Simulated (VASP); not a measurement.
## LiBe: single point with PBE

Crystal: LiBe.

```
Li Be
1.0
     2.58247    0.00000    0.00000
     0.00000    2.58247    0.00000
     0.00000    0.00000    2.58247
Li Be
1 1
Direct
  0.00000 0.00000 0.00000
  0.50000 0.50000 0.50000
```

```
Program             : VASP 6.6.1
Task                : single point
Functional          : PBE
Potentials or basis : VASP PAW PBE potentials, release 64 (Li_sv, Be)
Cutoff              : 520 eV
k mesh              : 16 × 16 × 16
Occupations         : fermi-dirac, width 0.1 eV
Spin                : no spin polarisation
```

- Band gap on the k mesh: zero (an odd number of electrons rules out a gap without spin polarisation)

Levels at points of the mesh, in eV from the Fermi level:
```tsv
k point	band 1	band 2	band 3	band 4	band 5	band 6	band 7	band 8
(0.00, 0.00, 0.00)	-44.32	-6.98	7.48	7.48	7.48	12.35	12.35	23.77
(0.50, 0.00, 0.00)	-44.27	-4.12	-2.41	11.01	11.01	15.16	15.16	17.26
(0.50, 0.50, 0.00)	-44.23	-1.37	-1.37	2.45	7.59	13.28	19.05	19.05
(0.50, 0.50, 0.50)	-44.19	2.90	2.90	2.90	5.67	5.67	5.67	9.95
```

Wall time 9.3 s on 1 thread of Intel Xeon 8481C, on a shared host, peak memory 0.14 GiB.
